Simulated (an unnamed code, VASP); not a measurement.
# Two plane-wave programs on B3P

```xyz
4
Lattice="2.7408 0.0000 0.0000 -1.3704 2.3736 0.0000 0.0000 0.0000 8.7147" Properties=species:S:1:pos:R:3 pbc="T T T"
B     0.0000    0.0000    4.3574
B     1.3704    0.7912    2.2836
B     1.3704    0.7912    6.4312
P     0.0000    0.0000    0.0000
```

Change from the starting cell: species swapped into the TbZr3 type (P-6m2, No. 187).

Alike in both runs: task relaxation of cell and atoms; functional PBE; k mesh 6 × 6 × 2; occupations gaussian, width 0.1 eV; no spin polarisation.

|  | VASP | unnamed code |
| --- | --- | --- |
| version | VASP 6.6.1 | unnamed code |
| potentials or method | VASP PAW PBE potentials, release 64 (B, P), cutoff 500 eV | scalar-relativistic, plane waves, PAW |
| valence electrons in the cell | 14 | 14 |

|  | VASP | unnamed code | unnamed code less VASP |
| --- | --- | --- | --- |
| gap on the k mesh at the Fermi level, each at its own relaxed structure (eV) | none | none | - |
| relaxed volume (Å³/atom) | 8.73 | 8.73 | -0.001 |
| relaxed cell length with the largest relative difference (Å) | 5.070 | 5.069 | -0.0007 |

A gap of «none» marks a metal or a gap that the smearing closes.

The k mesh is coarse, so the values compare programs but aren't converged. Noted on VASP's run: the volume moved by over 15 %.

Time and hardware:

- unnamed code: 20 s of wall time on 1 thread of an Arm Neoverse V2, started by `dft run input.yaml --threads 1 --pin off --max-ram 2560MiB --backend cpu --events-out ev --progress --plain --runs-dir out`.

Each time is that of a single run on a host shared with other jobs, which can slow it. The unnamed code's time covers its whole relaxation, of 16 steps. The unnamed code was a development build.
